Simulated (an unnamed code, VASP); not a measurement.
Nb2Sn2S: VASP beside the unnamed code

Contents of INCAR:

```
SYSTEM = Nb2Sn2S
ALGO     = Normal         ! electronic algorithm
EDIFF    = 1E-6           ! SCF threshold, eV
EDIFFG   = -0.04          ! ionic threshold
ENCUT    = 600            ! plane-wave cutoff, eV
GGA      = PE             ! functional
IBRION   = 2              ! ionic algorithm
ISIF     = 3              ! what is computed and relaxed
ISMEAR   = 0              ! smearing method
LASPH    = .TRUE.         ! aspherical terms in the spheres
LCHARG   = .FALSE.        ! write CHGCAR
LREAL    = .FALSE.        ! projectors in reciprocal space
LWAVE    = .FALSE.        ! write WAVECAR
NELM     = 60             ! most SCF steps
NSW      = 90             ! ionic steps
PREC     = Accurate       ! precision mode
SIGMA    = 0.1            ! smearing width, eV
```

Contents of KPOINTS:

```
k-points
0
G
  6 6 4
  0 0 0
```

POSCAR

```
Nb2Sn2S
1.0
    4.0032452600      0.0000000000      0.0000000000
   -2.0016226300      3.4669121000      0.0000000000
    0.0000000000      0.0000000000      6.9983037700
Nb Sn S
2 2 1
Direct
    0.3333333300      0.6666666700      0.2839952400
    0.6666666700      0.3333333300      0.7160047600
    0.3333333300      0.6666666700      0.6290934100
    0.6666666700      0.3333333300      0.3709065900
    0.0000000000      0.0000000000      0.0000000000
```

Input for the unnamed code:

```yaml
crystal:
  lattice:
    - [4.00324526, 0.0, 0.0]
    - [-2.00162263, 3.4669121, 0.0]
    - [0.0, 0.0, 6.99830377]
  atoms:
    - { symbol: Nb, position: [0.33333333, 0.66666667, 0.28399524] }
    - { symbol: Nb, position: [0.66666667, 0.33333333, 0.71600476] }
    - { symbol: Sn, position: [0.33333333, 0.66666667, 0.62909341] }
    - { symbol: Sn, position: [0.66666667, 0.33333333, 0.37090659] }
    - { symbol: S, position: [0.0, 0.0, 0.0] }
basis:
  ecutwfc: 420
kpoints:
  mp_grid: { grid: [6, 6, 4] }
hamiltonian:
  xc: pbe
scf:
  occupations: { method: gaussian, width: 0.1 }
  lower_state_search: "off"
output:
  forces: true
  stress: true
  eigenvalues: true
relax:
  adjacent_minimum: "off"
  f_tol: 0.04
  max_steps: 70
  cell: { stress_tol: 0.4 }
```

Change from the starting cell: species swapped into the Tm2SO2 type (P-3m1, No. 164).

Alike in both runs: task relaxation of cell and atoms; functional PBE; k mesh 6 × 6 × 4; occupations gaussian, width 0.1 eV; no spin polarisation.

|  | VASP | unnamed code |
| --- | --- | --- |
| version | VASP 6.6.1 | unnamed code |
| potentials or method | VASP PAW PBE potentials, release 64 (Nb_sv, Sn_d, S), cutoff 600 eV | scalar-relativistic, plane waves, PAW |
| valence electrons in the cell | 60 | 60 |

```tsv
	VASP	unnamed code	unnamed code less VASP
gap on the k mesh at the Fermi level, each at its own relaxed structure (eV)	none	none	-
relaxed volume (Å³/atom)	21.27	21.05	-0.220
relaxed cell length with the largest relative difference (Å)	5.930	9.870	+3.9401
```

A gap of «none» marks a metal or a gap that the smearing closes. One of these differences is far larger than is usual between the two programs; its cause wasn't traced.

How long it took:

- unnamed code: 98 s of wall time on 1 thread of an Arm Neoverse V2, started by `dft run input.yaml --threads 1 --pin off --max-ram 2560MiB --backend cpu --events-out ev --progress --plain --runs-dir out`.

Each time is that of a single run on a host shared with other jobs, which can slow it. The unnamed code's time covers its whole relaxation, of 21 steps. The unnamed code was a development build. These times show the scale of the cost.
